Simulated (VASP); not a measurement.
# CoSi2 (fluorite type) (Fm-3m) in VASP: further runs, part 2 of 2

VASP 6.6.1.

## Step 3: Single point, r2SCAN (7.75 Å³/atom)

This run uses another cell than the first one, of 7.75 Å³/atom.

Contents of POSCAR:

```
CoSi2
1.0
    0.0000000000      2.2658028291      2.2658028291
    2.2658028291      0.0000000000      2.2658028291
    2.2658028291      2.2658028291      0.0000000000
Co Si
1 2
Direct
    0.0000000000      0.0000000000      0.0000000000
    0.2500000000      0.2500000000      0.2500000000
    0.7500000000      0.7500000000      0.7500000000
```

Contents of INCAR.step1:

```
PREC     = Accurate       # precision mode
ENCUT    = 660            # plane-wave cutoff, eV
ISMEAR   = -1             # smearing method
SIGMA    = 0.05           # smearing width, eV
LREAL    = F              # projectors in reciprocal space
LASPH    = T              # aspherical terms in the spheres
NELM     = 120            # most SCF steps
NBANDS   = 16             # bands
GGA      = PE             # functional
ALGO     = Normal         # electronic algorithm
EDIFF    = 1E-5           # SCF threshold, eV
LWAVE    = T              # write WAVECAR
LCHARG   = F              # write CHGCAR
GGA_COMPAT= F
```

Contents of INCAR.step2:

```
PREC     = Accurate       # precision mode
ENCUT    = 660            # plane-wave cutoff, eV
EDIFF    = 1E-6           # SCF threshold, eV
ISMEAR   = -1             # smearing method
SIGMA    = 0.05           # smearing width, eV
LREAL    = F              # projectors in reciprocal space
LASPH    = T              # aspherical terms in the spheres
NELM     = 120            # most SCF steps
ALGO     = Normal         # electronic algorithm
ISIF     = 2              # what is computed and relaxed
LWAVE    = F              # write WAVECAR
LCHARG   = F              # write CHGCAR
METAGGA  = R2SCAN         # meta-GGA
LMIXTAU  = T            
NBANDS   = 16             # bands
ISTART   = 1            
GGA_COMPAT= F
```

Contents of KPOINTS:

```
regular mesh
0
Gamma
  11 11 11
```

Potentials or basis: VASP PAW PBE potentials, release 64 (Co, Si).

Started as:

```bash
cat potpaw_PBE.64/Co/POTCAR potpaw_PBE.64/Si/POTCAR > POTCAR
cp INCAR.step1 INCAR
mpirun -np 1 vasp_std > vasp.out
cp INCAR.step2 INCAR
mpirun -np 1 vasp_std > vasp.out
```

OUTCAR:

```text
PREC = Accurate
   ENCUT = 660
   EDIFF = 1E-6
   ISMEAR = -1
   LREAL = F
   LASPH = T
   NELM = 120
   ISIF = 2
   METAGGA = R2SCAN
   ISTART = 1

 ion  position               nearest neighbor table
   1  0.000  0.000  0.000-   3 1.96   3 1.96   3 1.96   2 1.96   3 1.96   2 1.96   2 1.96   2 1.96

   2  0.250  0.250  0.250-   1 1.96   1 1.96   1 1.96   1 1.96   3 2.27   3 2.27   3 2.27   3 2.27
                             3 2.27   3 2.27
   3  0.750  0.750  0.750-   1 1.96   1 1.96   1 1.96   1 1.96   2 2.27   2 2.27   2 2.27   2 2.27
                             2 2.27   2 2.27

  LATTYP: Found a face centered cubic cell.
 ALAT       =     4.5316056582

  Lattice vectors:

 A1 = (   0.0000000000,   2.2658028291,   2.2658028291)
 A2 = (   2.2658028291,   0.0000000000,   2.2658028291)
 A3 = (   2.2658028291,   2.2658028291,   0.0000000000)

Analysis of symmetry for initial positions (statically):
=====================================================================
 Subroutine PRICEL returns:
 Original cell was already a primitive cell.

 Routine SETGRP: Setting up the symmetry group for a
 face centered cubic supercell.

 Subroutine GETGRP returns: Found 48 space group operations
 (whereof 48 operations were pure point group operations)
 out of a pool of 48 trial point group operations.

The static configuration has the point symmetry O_h .

Analysis of symmetry for dynamics (positions and initial velocities):
=====================================================================
 Subroutine PRICEL returns:
 Original cell was already a primitive cell.

 Routine SETGRP: Setting up the symmetry group for a
 face centered cubic supercell.

 Subroutine GETGRP returns: Found 48 space group operations
 (whereof 48 operations were pure point group operations)
 out of a pool of 48 trial point group operations.

The dynamic configuration has the point symmetry O_h .

 Subroutine INISYM returns: Found 48 space group operations
[... 116 lines left out ...]
   IALGO  =     38    algorithm
   IMIX   =      4    mixing-type and parameters
     AMIX     =   0.40;   BMIX     =  1.00
     AMIX_MAG =   1.60;   BMIX_MAG =  1.00
  volume/ion in A,a.u.               =       7.75        52.33
  Fermi-wavevector in a.u.,A,eV,Ry     =   1.474548  2.786492 29.583051  2.174293
  Thomas-Fermi vector in A             =   2.589306
   LORBIT       =      0    0 simple, 1 ext, 2 COOP (PROOUT), +10 PAW based schemes
   METAGGA = R2SCAN    functional components
   LHFCALC =     F    Hartree Fock is set to
   AEXX    =    0.0000 exact exchange contribution
   IVDW    =     0    specifies the selected vdW correction
   LEPSILON=     F    determine dielectric tensor
   LRPA    =     F    only Hartree local field effects (RPA)
 non-spin polarized calculation
  energy-cutoff  :      660.00
  volume of cell :       23.26
 maximum number of plane-waves:       911
   NGX = 13   NGY = 13   NGZ = 13

 number of electron      17.0000001 magnetization

 Free energy of the ion-electron system (eV)
  ---------------------------------------------------
  ext. energy  EPLUGINS =         0.00000000
  ---------------------------------------------------
  free energy    TOTEN  =       -24.27812438 eV

  energy without entropy =      -24.27600218  energy(sigma->0) =      -24.27706328

 E-fermi :  18.5318     XC(G=0): -15.2320

 val. band max:       18.3098655771   @ k =  -0.3636   0.1818   0.0000
 cond. band min:      18.5594780857   @ k =  -0.2727   0.2727   0.0000
 fundamental gap:      0.2496125087
 Fermi energy:        18.5317567151

 k-point     1 :       0.0000    0.0000    0.0000
  band No.  band energies     occupation
      1       0.0185      2.00000
      2      11.1620      2.00000
      3      11.1620      2.00000
      4      11.1620      2.00000
      5      13.8621      2.00000
      6      13.8621      2.00000
[... 433 lines left out ...]
      3      10.7929      2.00000
      4      12.0555      2.00000
      5      12.9449      2.00000
      6      14.3499      2.00000
[... 8 lines left out ...]
     15      30.4179      0.00000
     16      31.5787      0.00000

 [... further k-points ...]

------------------------ aborting loop because EDIFF is reached ----------------------------------------

  FORCE on cell =-STRESS in cart. coord.  units (eV):
  Direction    XX          YY          ZZ          XY          YZ          ZX
  --------------------------------------------------------------------------------------
  -------------------------------------------------------------------------------------
  Total       38.2446174     38.2446174     38.2446174      0.0000000      0.0000000     -0.0000000
  in kB     2633.8107355   2633.8107355   2633.8107355      0.0000000      0.0000000     -0.0000000
  external PRESSURE =    2633.8107355 kB  Pullay stress =       0.0000000 kB

 VOLUME and BASIS-vectors are now :
 -----------------------------------------------------------------------------
  energy-cutoff  :      660.00
  volume of cell :       23.26
      direct lattice vectors                 reciprocal lattice vectors
     0.000000000  2.265802829  2.265802829    -0.220672335  0.220672335  0.220672335
     2.265802829  0.000000000  2.265802829     0.220672335 -0.220672335  0.220672335
     2.265802829  2.265802829  0.000000000     0.220672335  0.220672335 -0.220672335

 POSITION                                       TOTAL-FORCE (eV/Angst)
 -----------------------------------------------------------------------------------
      0.00000      0.00000      0.00000         0.000000     -0.000000     -0.000000
      1.13290      1.13290      1.13290        -0.000000     -0.000000     -0.000000
      3.39870      3.39870      3.39870         0.000000      0.000000      0.000000
 -----------------------------------------------------------------------------------
    total drift:                               -0.000000     -0.000000      0.000000

  FREE ENERGIE OF THE ION-ELECTRON SYSTEM (eV)
  ---------------------------------------------------
  free  energy   TOTEN  =       -24.2781243839 eV

  energy  without entropy=      -24.2760021760  energy(sigma->0) =      -24.27706328
```

OUTCAR.step1:

```text
PREC = Accurate
   ENCUT = 660
   ISMEAR = -1
   LREAL = F
   LASPH = T
[... 682 lines left out ...]
      0.00000      0.00000      0.00000         0.000000     -0.000000      0.000000
      1.13290      1.13290      1.13290        -0.000000     -0.000000     -0.000000
      3.39870      3.39870      3.39870         0.000000      0.000000      0.000000
 -----------------------------------------------------------------------------------
    total drift:                               -0.000000     -0.000000      0.000000

  FREE ENERGIE OF THE ION-ELECTRON SYSTEM (eV)
  ---------------------------------------------------
  free  energy   TOTEN  =       -11.1257331418 eV

  energy  without entropy=      -11.1233790551  energy(sigma->0) =      -11.12455610
```

Run time: 1.8 min. Hardware: 1 thread of Intel Xeon (Emerald Rapids), shared host; peak memory 0.19 GiB.

What came out:

```yaml
Free_energy: -24.2781 eV
Pressure: 263.4 GPa
Band_gap_on_the_k_mesh: zero (an odd number of electrons rules out a gap without spin polarisation)
```

Caveat: the cell stands under pressure; the PAW data sets were made with another functional, which shifts forces and pressure a little; an odd number of electrons without spin polarisation forces a metal; a magnetic or distorted state may lie lower. Spin polarisation is off, so any magnetic state and its effect on volume and gap are missing.

## Step 4: Single point, r2SCAN (11.01 Å³/atom)

This run uses another cell than the first one, of 11.01 Å³/atom.

Contents of POSCAR:

```
CoSi2
1.0
    0.0000000000      2.5463559279      2.5463559279
    2.5463559279      0.0000000000      2.5463559279
    2.5463559279      2.5463559279      0.0000000000
Co Si
1 2
Direct
    0.0000000000      0.0000000000      0.0000000000
    0.2500000000      0.2500000000      0.2500000000
    0.7500000000      0.7500000000      0.7500000000
```

Contents of INCAR.step1:

```
SYSTEM = CoSi2
PREC     = Accurate       ! precision mode
ENCUT    = 660            ! plane-wave cutoff, eV
ISMEAR   = -1             ! smearing method
SIGMA    = 0.05           ! smearing width, eV
LREAL    = .False.        ! projectors in reciprocal space
LASPH    = .True.         ! aspherical terms in the spheres
NELM     = 120            ! most SCF steps
NBANDS   = 16             ! bands
GGA      = PE             ! functional
ALGO     = Normal         ! electronic algorithm
EDIFF    = 1E-5           ! SCF threshold, eV
LWAVE    = .True.         ! write WAVECAR
LCHARG   = .False.        ! write CHGCAR
GGA_COMPAT= .False.
```

Contents of INCAR.step2:

```
SYSTEM = CoSi2
PREC     = Accurate       ! precision mode
ENCUT    = 660            ! plane-wave cutoff, eV
EDIFF    = 1E-6           ! SCF threshold, eV
ISMEAR   = -1             ! smearing method
SIGMA    = 0.05           ! smearing width, eV
LREAL    = .False.        ! projectors in reciprocal space
LASPH    = .True.         ! aspherical terms in the spheres
NELM     = 120            ! most SCF steps
ALGO     = Normal         ! electronic algorithm
ISIF     = 2              ! what is computed and relaxed
LWAVE    = .False.        ! write WAVECAR
LCHARG   = .False.        ! write CHGCAR
METAGGA  = R2SCAN         ! meta-GGA
LMIXTAU  = .True.       
NBANDS   = 16             ! bands
ISTART   = 1            
GGA_COMPAT= .False.
```

Contents of KPOINTS:

```
regular mesh
0
Gamma
  11 11 11
  0 0 0
```

Started as:

```bash
cat potpaw_PBE.64/Co/POTCAR potpaw_PBE.64/Si/POTCAR > POTCAR
cp INCAR.step1 INCAR
mpirun -np 1 vasp_std > vasp.out
cp INCAR.step2 INCAR
mpirun -np 1 vasp_std > vasp.out
```

It took 94 s on 1 thread of Intel Xeon 8481C, shared host; peak memory 0.2 GiB.

Results (log left out):

```yaml
Free_energy: -31.5959 eV
Pressure: 33.5 GPa
Band_gap_on_the_k_mesh: zero (an odd number of electrons rules out a gap without spin polarisation)
```

Levels at points of the mesh, in eV from the Fermi level:
| k point | band 5 | band 6 | band 7 | band 8 | band 9 | band 10 | band 11 | band 12 | band 13 | band 14 |
| --- | --- | --- | --- | --- | --- | --- | --- | --- | --- | --- |
| (0.00, 0.00, 0.00) | -2.59 | -2.59 | 3.00 | 3.61 | 3.61 | 3.61 | 4.30 | 4.30 | 4.30 | 6.91 |

Caveat: the cell stands under pressure; the PAW data sets were made with another functional, which shifts forces and pressure a little; an odd number of electrons without spin polarisation forces a metal; a magnetic or distorted state may lie lower. Spin polarisation is off, so any magnetic state and its effect on volume and gap are missing.

## Step 5: Overview

```csv
cell,gap on the mesh (eV),pressure (GPa)
"a = 3.368 Å, angles 60.0°, 3 atoms",none,132.7
"a = 3.204 Å, angles 60.0°, 3 atoms",none,263.4
"a = 3.601 Å, angles 60.0°, 3 atoms",none,33.5
```

Alike in all rows: task single point; level r2SCAN; potentials or basis VASP PAW PBE potentials, release 64 (Co, Si); no spin polarisation; k mesh 11 × 11 × 11; cutoff (eV) 660; smearing fermi-dirac 0.05 eV.

Caveats: the cell stands under pressure; the PAW data sets were made with another functional, which shifts forces and pressure a little; an odd number of electrons without spin polarisation forces a metal; a magnetic or distorted state may lie lower.

Total energies depend on the potentials used, so only differences within one code and one set of settings carry meaning.

The gap in the log of VASP goes by the Fermi energy; the results here count the filled bands.